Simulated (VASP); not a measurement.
Wanted: the native input for a VASP 6.6.1 run.

```yaml
Task: single point
Functional: PBE
Potentials_or_basis: VASP PAW PBE potentials, release 64 (Nd, H)
Cutoff: 600 eV
k_mesh: 4 × 4 × 5
Occupations: gaussian, width 0.2 eV
Spin: no spin polarisation
Dipole_correction: no
Further_INCAR_settings: ALGO = Normal; EDIFF = 1e-06; NBANDS = 24
```

The structure of Nd2H3 lies in POSCAR:

```
Nd2H3
1.0
    5.6035577972      0.0000000000      0.0000000000
   -2.8017788986      4.8528234040      0.0000000000
    0.0000000000      0.0000000000      3.3454505549
Nd H
2 3
Direct
    0.0000000000      0.0000000000      0.5000000000
    0.6666666667      0.3333333333      0.5000000000
    0.4993654203      0.5006345797      0.0000000000
    0.4993654203      0.9987308406      0.0000000000
    0.0012691594      0.5006345797      0.0000000000
```

The cell was generated, and may not be a known phase.

These files were run (other wordings do the same):

INCAR

```
SYSTEM = Nd2H3
ALGO = Normal
EDIFF = 1E-6
ENCUT = 600
GGA = PE
GGA_COMPAT = .False.
ISIF = 2
ISMEAR = 0
LASPH = .True.
LCHARG = .True.
LELF = .True.
LMAXMIX = 6
LREAL = .False.
LVHAR = .True.
LWAVE = .False.
NBANDS = 24
NELM = 200
PREC = Accurate
SIGMA = 0.2
```

KPOINTS

```
k-points
0
Gamma
  4 4 5
  0 0 0
```

Potentials or basis: VASP PAW PBE potentials, release 64 (Nd, H).

Run with:

```sh
$ cat potpaw_PBE.64/Nd/POTCAR potpaw_PBE.64/H/POTCAR > POTCAR
$ mpirun -np 1 vasp_std > vasp.out
```

It gave:

```yaml
Pressure: -5.6 GPa
Largest_force: 0.126 eV/Å
Band_gap_on_the_k_mesh: zero (an odd number of electrons rules out a gap without spin polarisation)
```

Caveat: the k points lie up to 0.38 Å⁻¹ apart, too coarse for converged energies and pressures of a metal; the highest band is partly filled, so the run has too few bands; spin-orbit coupling is left out, which moves the levels of the heavy elements; an odd number of electrons without spin polarisation forces a metal; a magnetic or distorted state may lie lower; semilocal functionals describe open f shells poorly, which spoils levels, moments and volumes.

It took 3.3 min on 1 thread of Intel Xeon 8481C, with other jobs on the host, peak memory 0.25 GiB.
